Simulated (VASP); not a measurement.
A run of VASP 6.6.1:

File POSCAR:

```
RbBr
1.0
    0.0000000000      3.4608261073      3.4608261073
    3.6487489649      0.0000000000      3.4608261073
    3.6487489649      3.4608261073      0.0000000000
Rb Br
1 1
Direct
    0.0000000000      0.0000000000      0.0000000000
    0.5000000000      0.5000000000      0.5000000000
```

Contents of INCAR.step1:

```
  PREC = Accurate
  ENCUT = 520
  ISMEAR = 0
  SIGMA = 0.01
  LREAL = F
  LASPH = T
  NELM = 60
  NBANDS = 15
  GGA = PE
  ALGO = Normal
  EDIFF = 1E-4
  LWAVE = T
  LCHARG = F
```

The input INCAR.step2:

```
  PREC = Accurate
  ENCUT = 520
  EDIFF = 1E-7
  ISMEAR = 0
  SIGMA = 0.01
  LREAL = F
  LASPH = T
  NELM = 60
  ALGO = Normal
  ISIF = 2
  LWAVE = F
  LCHARG = T
  METAGGA = R2SCAN
  LMIXTAU = T
  LELF = T
  LVHAR = T
  NBANDS = 15
  ISTART = 1
```

KPOINTS

```
regular mesh
0
Gamma
  6 6 6
```

Potentials or basis: VASP PAW PBE potentials, release 64 (Rb_sv, Br).

Launch:

```sh
$ cat potpaw_PBE.64/Rb_sv/POTCAR potpaw_PBE.64/Br/POTCAR > POTCAR
$ cp INCAR.step1 INCAR
$ mpirun -np 1 vasp_std > vasp.out
$ cp INCAR.step2 INCAR
$ mpirun -np 1 vasp_std > vasp.out
```

Hardware: 1 thread of Intel(R) Xeon(R) Platinum 8559C (Emerald Rapids), with other jobs on the host.

**Question.** Estimate the wall time of this run.

**Answer.** Wall time 96 s on 1 thread of Intel(R) Xeon(R) Platinum 8559C (Emerald Rapids), on a shared host, peak memory 0.25 GiB. Counts: k points 30.
